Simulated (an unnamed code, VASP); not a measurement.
Sr2TlCuO5 in VASP and in the unnamed code

```
Cu O Sr Tl
1.0
     3.74078    0.00000    0.00000
     0.00000    3.74078    0.00000
     0.00000    0.00000    9.12004
Cu O Sr Tl
1 5 2 1
Direct
  0.00000 0.00000 0.50000
  0.00000 0.00000 0.23119
  0.00000 0.00000 0.76882
  0.00000 0.50000 0.50000
  0.50000 0.50000 0.00000
  0.50000 0.00000 0.50000
  0.50000 0.50000 0.28608
  0.50000 0.50000 0.71391
  0.00000 0.00000 0.00000
```

Alike in both runs: task single point; functional LDA; k mesh 5 × 5 × 2; occupations gaussian, width 0.05 eV; collinear spin; Hubbard terms Cu d U = 3.0 eV.

|  | VASP | unnamed code |
| --- | --- | --- |
| version | VASP 6.6.1 | unnamed code |
| potentials or method | VASP PAW LDA potentials, release 64 (Cu, O, Sr_sv, Tl_d) | scalar-relativistic, plane waves, PAW |
| plane-wave cutoff (eV) | 600 | 420 |
| valence electrons in the cell | 74 | 82 |

|  | VASP | unnamed code | unnamed code less VASP |
| --- | --- | --- | --- |
| gap on the k mesh at the Fermi level (eV) | none | none | - |
| pressure (GPa) | -10.3 | -10.0 | +0.30 |
| traceless stress, the component that is largest in VASP (GPa) | 0.52 | -0.18 | -0.702 |
| rms of the force components (eV/Å) | 0.090 | 0.127 | +0.0370 |
| net moment per atom (μB) | 0.00 | 0.01 | +0.007 |
| size of the moment on the site where the two differ most (μB) | 0.00 | 0.11 | +0.111 |

LDA's correlation is that of Perdew and Zunger in VASP and of Perdew and Wang (1992) in the unnamed code. Site moments also hang on the region over which each program counts them. The programs project onto different local orbitals, so the same U acts differently, and such runs can settle in different states. Atom by atom the forces differ by 0.038 eV/Å (rms over components). A gap of «none» marks a metal or a gap that the smearing closes. VASP's potentials hold 74 valence electrons a cell and the unnamed code's 82, so a difference there can come from the potentials and not from the codes. The unnamed code's warnings: filled band counts differ across k points, seeded moment not kept, specified occupation not kept, symmetry narrowed by occupation matrices.

Spin-orbit coupling is off throughout.

How long it took:

- unnamed code: 29 s of wall time on 4 threads of an Arm Neoverse V1, started by `dft run input.yaml --threads 4 --pin off --max-ram 6144MiB --backend cpu --events-out ev --progress --plain --runs-dir out`.

Each time is that of a single run on a shared host, so it is rough. A time includes anything else that the run computed. The unnamed code was a development build. These times show the scale of the cost.
